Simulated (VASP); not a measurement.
# SrAl2GeS4 (I-42m) in VASP: single point with PBE

Aim: the single point of SrAl2GeS4 with PBE.

Everything below comes from runs of VASP 6.6.1. Logs are shortened: lines on timing, memory, paths and dates and some standing lists are left out, and cuts for length are marked.

### 1 The cell of the first run

Symmetry: I-42m, No. 121, tetragonal system. Conventional cell: a = 6.686 Å, b = 6.686 Å, c = 7.850 Å, α = 90.00°, β = 90.00°, γ = 90.00°. Within 2.9 Å of Ge (site symmetry -42m) lie 4 S at 2.16 Å. Al (site symmetry -4) has 4 S at 2.54 Å within 3.4 Å. Within 2.9 Å of S (site symmetry m) lie 1 Ge at 2.16 Å and 2 Al at 2.54 Å. Sr (site symmetry -42m) has 8 S at 3.19 to 3.23 Å and 8 Al at 3.88 Å and 2 Ge at 3.93 Å within 4.2 Å.

### 2 Single point, PBE

Contents of INCAR:

```
PREC = Accurate ; ENCUT = 520
EDIFF = 1E-6 ; ISMEAR = -1
SIGMA = 0.0151 ; LREAL = F
LASPH = T ; NELM = 60
ALGO = Normal ; ISIF = 2
LWAVE = F ; LCHARG = T
GGA = PE ; LELF = T
LVHAR = T ; NBANDS = 37
```

Contents of KPOINTS:

```
Automatic mesh
0
Gamma
  7 7 7
```

Contents of POSCAR:

```
SrAl2GeS4
1.0
   -3.3430870000      3.3430870000      3.9252390000
    3.3430870000     -3.3430870000      3.9252390000
    3.3430870000      3.3430870000     -3.9252390000
Ge Al S Sr
1 2 4 1
Direct
    0.5000000000      0.5000000000      0.0000000000
    0.7500000000      0.2500000000      0.5000000000
    0.2500000000      0.7500000000      0.5000000000
    0.5323000000      0.5323000000      0.3766000000
    0.4677000000      0.8443000000      0.0000000000
    0.1557000000      0.1557000000      0.6234000000
    0.8443000000      0.4677000000      0.0000000000
    0.0000000000      0.0000000000      0.0000000000
```

Potentials or basis: VASP PAW PBE potentials, release 64 (Ge_d, Al, S, Sr_sv).

Started as:

```bash
> cat potpaw_PBE.64/Ge_d/POTCAR potpaw_PBE.64/Al/POTCAR potpaw_PBE.64/S/POTCAR potpaw_PBE.64/Sr_sv/POTCAR > POTCAR
> mpirun -np 1 vasp_std > vasp.out
```

OUTCAR:

```text
PREC = Accurate
   ENCUT = 520
   EDIFF = 1E-6
   ISMEAR = -1
   LREAL = F
   LASPH = T
   NELM = 60
   ISIF = 2
   GGA = PE

 ion  position               nearest neighbor table
   1  0.500  0.500  0.000-   5 2.16   7 2.16   6 2.16   4 2.16   8 3.93   8 3.93
   2  0.750  0.250  0.500-   4 2.54   7 2.54   5 2.54   6 2.54   8 3.88   8 3.88   8 3.88   8 3.88

   3  0.250  0.750  0.500-   4 2.54   5 2.54   7 2.54   6 2.54   8 3.88   8 3.88   8 3.88   8 3.88

   4  0.532  0.532  0.377-   1 2.16   2 2.54   3 2.54   8 3.19   8 3.23
   5  0.468  0.844  0.000-   1 2.16   2 2.54   3 2.54   8 3.19   8 3.23
   6  0.156  0.156  0.623-   1 2.16   2 2.54   3 2.54   8 3.19   8 3.23
   7  0.844  0.468  0.000-   1 2.16   3 2.54   2 2.54   8 3.19   8 3.23
   8  0.000  0.000  0.000-   6 3.19   4 3.19   7 3.19   5 3.19   4 3.23   7 3.23   5 3.23   6 3.23
                             3 3.88   2 3.88   2 3.88   3 3.88   2 3.88   2 3.88   3 3.88   3 3.88

  LATTYP: Found a body centered tetragonal cell.
 ALAT       =     6.6861740000
 C/A-ratio  =     1.1741360605

  Lattice vectors:

 A1 = (  -3.3430870000,   3.3430870000,   3.9252390000)
 A2 = (   3.3430870000,  -3.3430870000,   3.9252390000)
 A3 = (   3.3430870000,   3.3430870000,  -3.9252390000)

Analysis of symmetry for initial positions (statically):
=====================================================================
 Subroutine PRICEL returns:
 Original cell was already a primitive cell.

 Routine SETGRP: Setting up the symmetry group for a
 body centered tetragonal supercell.

 Subroutine GETGRP returns: Found  8 space group operations
 (whereof  8 operations were pure point group operations)
 out of a pool of 16 trial point group operations.

The static configuration has the point symmetry D_2d.

Analysis of symmetry for dynamics (positions and initial velocities):
=====================================================================
 Subroutine PRICEL returns:
 Original cell was already a primitive cell.

 Routine SETGRP: Setting up the symmetry group for a
 body centered tetragonal supercell.

 Subroutine GETGRP returns: Found  8 space group operations
 (whereof  8 operations were pure point group operations)
 out of a pool of 16 trial point group operations.

The dynamic configuration has the point symmetry D_2d.

 Subroutine INISYM returns: Found  8 space group operations
 (whereof  8 operations are pure point group operations),
 and found     1 'primitive' translations

----------------------------------------------------------------------------------------

                                     Primitive cell

  volume of cell :     175.4775

  direct lattice vectors                    reciprocal lattice vectors
    -3.343087000  3.343087000  3.925239000     0.000000000  0.149562366  0.127380779
     3.343087000 -3.343087000  3.925239000     0.149562366  0.000000000  0.127380779
     3.343087000  3.343087000 -3.925239000     0.149562366  0.149562366  0.000000000

  length of vectors
     6.144913554  6.144913554  6.144913554     0.196455501  0.196455501  0.211513126

  position of ions in fractional coordinates (direct lattice)
     0.500000000  0.500000000  0.000000000
     0.750000000  0.250000000  0.500000000
     0.250000000  0.750000000  0.500000000
     0.532300000  0.532300000  0.376600000
     0.467700000  0.844300000  0.000000000
     0.155700000  0.155700000  0.623400000
     0.844300000  0.467700000  0.000000000
     0.000000000  0.000000000  0.000000000

  ion indices of the primitive-cell ions
   primitive index   ion index
                 1           1
                 2           2
                 3           3
                 4           4
                 5           5
                 6           6
                 7           7
                 8           8

----------------------------------------------------------------------------------------

 KPOINTS: Automatic mesh

Automatic generation of k-mesh.
 Grid dimensions read from file:
 generate k-points for:    7    7    7

 Generating k-lattice:

  Cartesian coordinates                     Fractional coordinates (reciprocal lattice)
     0.000000000  0.021366052  0.018197254     0.142857143  0.000000000  0.000000000
     0.021366052  0.000000000  0.018197254     0.000000000  0.142857143  0.000000000
     0.021366052  0.021366052  0.000000000     0.000000000  0.000000000  0.142857143

  Length of vectors
     0.028065072  0.028065072  0.030216161

  Shift w.r.t. Gamma in fractional coordinates (k-lattice)
     0.000000000  0.000000000  0.000000000

 Subroutine IBZKPT returns following result:
 ===========================================

 Found     40 irreducible k-points:

 Following reciprocal coordinates:
            Coordinates               Weight
  0.000000  0.000000  0.000000      1.000000
  0.142857  0.000000  0.000000      8.000000
  0.285714 -0.000000  0.000000      8.000000
  0.428571 -0.000000  0.000000      8.000000
  0.142857  0.142857  0.000000      8.000000
  0.285714  0.142857  0.000000     16.000000
[... 16 lines left out ...]
 -0.142857  0.285714  0.142857      8.000000
 -0.428571  0.428571  0.142857      8.000000
 [... further k-points ...]
   k-points           NKPTS =     40   k-points in BZ     NKDIM =     40   number of bands    NBANDS=     37
   number of dos      NEDOS =    301   number of ions     NIONS =      8
   total plane-waves  NPLWV = 110592
   dimension x,y,z NGX =    48 NGY =   48 NGZ =   48
   dimension x,y,z NGXF=    96 NGYF=   96 NGZF=   96
   ions per type =               1   2   4   1
   NGX,Y,Z   is equivalent  to a cutoff of  12.99, 12.99, 12.99 a.u.
   NGXF,Y,Z  is equivalent  to a cutoff of  25.97, 25.97, 25.97 a.u.
 SYSTEM =  unknown system
   PREC   = accura    normal or accurate (medium, high low for compatibility)
   ISTART =      0    job   : 0-new  1-cont  2-samecut
   ICHARG =      2    charge: 1-file 2-atom 10-const
   ISPIN  =      1    spin polarized calculation?
   LNONCOLLINEAR =      F non collinear calculations
   LSORBIT =      F    spin-orbit coupling
   LASPH  =      T    aspherical Exc in radial PAW
   ENCUT  =  520.0 eV  38.22 Ry    6.18 a.u.  11.43 11.43 11.43*2*pi/ulx,y,z
   NELM   =     60;   NELMIN=  2; NELMDL= -5     # of ELM steps
   EDIFF  = 0.1E-05   stopping-criterion for ELM
   LREAL  =      F    real-space projection
   EDIFFG = 0.1E-04   stopping-criterion for IOM
   NSW    =      0    number of steps for IOM
   IBRION =     -1    ionic relax: 0-MD 1-quasi-New 2-CG
   NFREE  =      0    steps in history (QN), initial steepest desc. (CG)
   ISIF   =      2    stress and relaxation
   ISYM   =      2    0-nonsym 1-usesym 2-fastsym
   POTIM  = 0.5000    time-step for ionic-motion
   TEBEG  =    0.0;   TEEND  =   0.0 temperature during run
   PSTRESS=    0.0 pullay stress
   NELECT =      54.0000    total number of electrons
   NUPDOWN=      -1.0000    fix difference up-down
   EMIN   =  10.00;   EMAX   =-10.00  energy-range for DOS
   EFERMI =   0.00;   METHOD = LEGACY
   ISMEAR =    -1;   SIGMA  =   0.02  broadening in eV -4-tet -1-fermi 0-gaus
   EFERMI_NEDOS =   21; number of points for ismear=-14 and -15
   IALGO  =     38    algorithm
   IMIX   =      4    mixing-type and parameters
     AMIX     =   0.40;   BMIX     =  1.00
     AMIX_MAG =   1.60;   BMIX_MAG =  1.00
  volume/ion in A,a.u.               =      21.93       148.02
  Fermi-wavevector in a.u.,A,eV,Ry     =   1.105263  2.088644 16.620960  1.221606
  Thomas-Fermi vector in A             =   2.241748
   LORBIT       =      0    0 simple, 1 ext, 2 COOP (PROOUT), +10 PAW based schemes
   GGA     = PE    functional components
   LHFCALC =     F    Hartree Fock is set to
   AEXX    =    0.0000 exact exchange contribution
   IVDW    =     0    specifies the selected vdW correction
   LEPSILON=     F    determine dielectric tensor
   LRPA    =     F    only Hartree local field effects (RPA)
 non-spin polarized calculation
  energy-cutoff  :      520.00
  volume of cell :      175.48
 maximum number of plane-waves:      4767
 NGX is ok and might be reduce to    48

 number of electron      53.9999992 magnetization

 Free energy of the ion-electron system (eV)
  ---------------------------------------------------
  ext. energy  EPLUGINS =         0.00000000
  ---------------------------------------------------
  free energy    TOTEN  =       -33.85914318 eV

  energy without entropy =      -33.85754156  energy(sigma->0) =      -33.85834237

 E-fermi :   6.2428     XC(G=0):  -9.4533

 val. band max:        6.1926619146   @ k =  -0.2857  -0.4286   0.1429
 cond. band min:       6.2511367729   @ k =  -0.2857   0.4286   0.1429
 fundamental gap:      0.0584748583
 Fermi energy:         6.2428121102

 k-point     1 :       0.0000    0.0000    0.0000
  band No.  band energies     occupation
      1     -30.6804      2.00000
      2     -20.6455      2.00000
      3     -20.6455      2.00000
      4     -20.6307      2.00000
      5     -20.5824      2.00000
      6     -20.5595      2.00000
[... 29 lines left out ...]
     36       9.1684      0.00000
     37      10.0784      0.00000

 k-point     2 :       0.1429    0.0000    0.0000
  band No.  band energies     occupation
      1     -30.6804      2.00000
      2     -20.6455      2.00000
      3     -20.6455      2.00000
      4     -20.6307      2.00000
      5     -20.5824      2.00000
      6     -20.5595      2.00000
[... 29 lines left out ...]
     36       9.4737      0.00000
     37       9.6067      0.00000

 k-point     3 :       0.2857   -0.0000    0.0000
  band No.  band energies     occupation
      1     -30.6804      2.00000
      2     -20.6455      2.00000
      3     -20.6455      2.00000
      4     -20.6307      2.00000
      5     -20.5825      2.00000
      6     -20.5596      2.00000
[... 29 lines left out ...]
     36       9.6047      0.00000
     37       9.6743      0.00000
[... 761 lines left out ...]
 k-point    23 :      -0.1429    0.2857    0.1429
  band No.  band energies     occupation
      1     -30.6803      2.00000
      2     -20.6455      2.00000
      3     -20.6455      2.00000
      4     -20.6307      2.00000
      5     -20.5824      2.00000
      6     -20.5596      2.00000
[... 29 lines left out ...]
     36       9.5009      0.00000
     37       9.8357      0.00000

 k-point    24 :      -0.4286    0.4286    0.1429
  band No.  band energies     occupation
      1     -30.6803      2.00000
      2     -20.6455      2.00000
      3     -20.6454      2.00000
      4     -20.6307      2.00000
      5     -20.5824      2.00000
      6     -20.5596      2.00000
[... 29 lines left out ...]
     36       9.7686      0.00000
     37       9.9418      0.00000

 [... further k-points ...]
[... 5 lines left out ...]
  --------------------------------------------------------------------------------------
  -------------------------------------------------------------------------------------
  Total        6.3855276      6.3855276      1.5848221      0.0000000      0.0000000      0.0000000
  in kB       58.3023303     58.3023303     14.4700370      0.0000000      0.0000000      0.0000000
  external PRESSURE =      43.6915658 kB  Pullay stress =       0.0000000 kB

 VOLUME and BASIS-vectors are now :
 -----------------------------------------------------------------------------
  energy-cutoff  :      520.00
  volume of cell :      175.48
      direct lattice vectors                 reciprocal lattice vectors
    -3.343087000  3.343087000  3.925239000     0.000000000  0.149562366  0.127380779
     3.343087000 -3.343087000  3.925239000     0.149562366  0.000000000  0.127380779
     3.343087000  3.343087000 -3.925239000     0.149562366  0.149562366  0.000000000

 POSITION                                       TOTAL-FORCE (eV/Angst)
 -----------------------------------------------------------------------------------
      0.00000      0.00000      3.92524        -0.000000      0.000000      0.000000
      0.00000      3.34309      1.96262        -0.000000      0.000000      0.000000
      3.34309      0.00000      1.96262        -0.000000      0.000000     -0.000000
      1.25901      1.25901      2.70056         0.922520      0.922520     -1.603627
      1.25901     -1.25901      5.14991         0.922520     -0.922520      1.603627
      2.08408      2.08408     -1.22467        -0.922520     -0.922520     -1.603627
     -1.25901      1.25901      5.14991        -0.922520      0.922520      1.603627
      0.00000      0.00000      0.00000        -0.000000      0.000000     -0.000000
 -----------------------------------------------------------------------------------
    total drift:                               -0.000005     -0.000005     -0.000004

  FREE ENERGIE OF THE ION-ELECTRON SYSTEM (eV)
  ---------------------------------------------------
  free  energy   TOTEN  =       -33.8591431842 eV

  energy  without entropy=      -33.8575415614  energy(sigma->0) =      -33.85834237
```

Wall time 5.4 min (1 thread of Intel Xeon 8481C, shared host); peak memory 0.49 GiB.

Results:

- Free energy: -33.8591 eV
- Pressure: 4.4 GPa
- Largest force: 2.067 eV/Å
- Band gap on the k mesh: zero (bands 27 and 28 overlap by 0.36 eV)

Forces in eV/Å, atoms in the order of the input:
```
Ge   0.000  0.000  0.000
Al   0.000  0.000  0.000
Al   0.000  0.000  0.000
S    0.923  0.923 -1.604
S    0.923 -0.923  1.604
S   -0.923 -0.923 -1.604
S   -0.923  0.923  1.604
Sr   0.000  0.000  0.000
```

Caveat: the cell stands under pressure; forces of over 1 eV/Å act on the atoms, so gaps and moduli don't describe the material at rest.

The gap in the log of VASP goes by the Fermi energy; the results here count the filled bands.